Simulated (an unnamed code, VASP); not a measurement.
## LiCl: VASP beside the unnamed code

```
Li Cl
1.0
     0.00000    2.57461    2.57461
     5.14922    2.57461   -2.57461
    -5.14922    2.57461   -2.57461
Li Cl
4 4
Direct
  0.00000 0.00000 0.00000
  0.50000 0.50000 0.00000
  0.50000 0.00000 0.50000
  0.00000 0.50000 0.50000
  0.00000 0.25000 0.75000
  0.50000 0.75000 0.75000
  0.50000 0.25000 0.25000
  0.00000 0.75000 0.25000
```

Alike in both runs: task single point; functional PBE; k mesh 4 × 2 × 2; occupations gaussian, width 0.1 eV; no spin polarisation.

|  | VASP | unnamed code |
| --- | --- | --- |
| version | VASP 6.6.1 | unnamed code |
| potentials or method | VASP PAW PBE potentials, release 64 (Li_sv, Cl) | scalar-relativistic, plane waves, PAW |
| plane-wave cutoff (eV) | 520 | 420 |
| valence electrons in the cell | 40 | 40 |

The unnamed code gave:

```
gap on the k mesh at the Fermi level (eV) : 6.26
least direct gap on the mesh (eV)         : 6.26
```

Question: Estimate VASP's values.

Answer: gap on the k mesh at the Fermi level (eV): 6.27; least direct gap on the mesh (eV): 6.27.

The functional is the same, so the differences come from potentials, cutoffs and numerics.

The k mesh is coarse, so the values compare programs but aren't converged. Noted on VASP's run: the cutoff is under 1.25 times that of the potentials, so the pressure is a little rough.

Time and hardware:

- unnamed code: 2.2 s of wall time on 1 thread of an Arm Neoverse V1, started by `dft run input.yaml --threads 1 --pin off --max-ram 2560MiB --backend cpu --events-out ev --progress --plain --runs-dir out`.

Each time is that of a single run on a shared host, so it is rough. A time includes anything else that the run computed. The unnamed code was a development build. These times show the scale of the cost.
